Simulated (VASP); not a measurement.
## Be16H (a cell with a defect): single point with PBE

Be16H (a cell with a defect):

```xyz
17
Lattice="-2.2900 -3.9664 0.0000 3.4350 -1.9832 0.0000 0.0000 0.0000 7.1769" Properties=species:S:1:pos:R:3 pbc="T T T"
Be   -0.0079   -3.9713   -0.0016
Be   -0.0288   -2.6266    1.7663
Be   -0.0378   -3.9895    3.6167
Be    0.0149   -2.6535    5.4044
Be   -1.1607   -1.9747   -0.0240
Be    2.3243   -2.6177    1.7653
Be   -1.1142   -1.9997    3.6173
Be    2.2953   -2.6413    5.3805
Be    1.1436   -1.9763   -0.0013
Be    1.1275   -0.6561    1.7838
Be    1.1501   -1.9396    3.6163
Be    1.1299   -0.6541    5.4031
Be    0.0095   -0.0071   -0.0214
Be    1.1437   -4.6713    1.7648
Be    0.0100   -0.0102    3.5956
Be    1.1433   -4.6359    5.3805
H     1.1176   -3.3246    2.6782
```

```yaml
Program: VASP 6.6.1
Task: single point
Functional: PBE
Potentials_or_basis: VASP PAW PBE potentials, release 64 (Be, H)
Cutoff: 520 eV
k_mesh: 4 × 4 × 3
Occupations: fermi-dirac, width 0.1 eV
Spin: no spin polarisation
```

| Quantity | Value |
| --- | --- |
| Pressure | 0.0 GPa |
| Largest force | 0.071 eV/Å |
| Band gap on the k mesh | zero (an odd number of electrons rules out a gap without spin polarisation) |

Forces on the atoms (eV/Å):
```
Be   0.001  0.001  0.001
Be  -0.011  0.005 -0.012
Be  -0.006 -0.001  0.010
Be   0.010 -0.006 -0.006
Be  -0.013  0.006  0.005
Be  -0.012 -0.008 -0.004
Be  -0.023  0.011 -0.017
Be  -0.003  0.001  0.005
Be   0.000 -0.002 -0.002
Be   0.010 -0.004  0.003
Be  -0.004 -0.017 -0.002
Be   0.004 -0.003  0.003
Be   0.000 -0.001 -0.004
Be  -0.002 -0.008 -0.017
Be  -0.004  0.003 -0.003
Be   0.000  0.001  0.002
H    0.054  0.021  0.040
```

Stress tensor (GPa, compression positive):
```
 0.71 -0.92  0.22
-0.92 -0.35 -0.12
 0.22 -0.12 -0.42
```

Levels at points of the mesh, in eV from the Fermi level:
| k point | band 14 | band 15 | band 16 | band 17 | band 18 | band 19 |
| --- | --- | --- | --- | --- | --- | --- |
| (0.00, 0.00, 0.00) | -3.77 | -0.12 | -0.10 | 0.24 | 0.32 | 0.68 |
| (0.50, 0.00, 0.00) | -2.63 | -2.51 | -2.39 | -0.49 | 0.12 | 0.15 |
| (0.00, 0.50, 0.00) | -3.78 | -2.91 | -2.72 | 0.11 | 0.40 | 0.57 |
| (0.50, 0.50, 0.00) | -1.04 | -1.03 | -1.01 | 0.29 | 0.30 | 0.45 |

Run time: 3.5 min on 1 thread of Intel(R) Xeon(R) 6975P-C (Granite Rapids) (shared host), peak memory 0.25 GiB.

Caveat: the k points lie up to 0.40 Å⁻¹ apart, too coarse for converged energies and pressures of a metal.
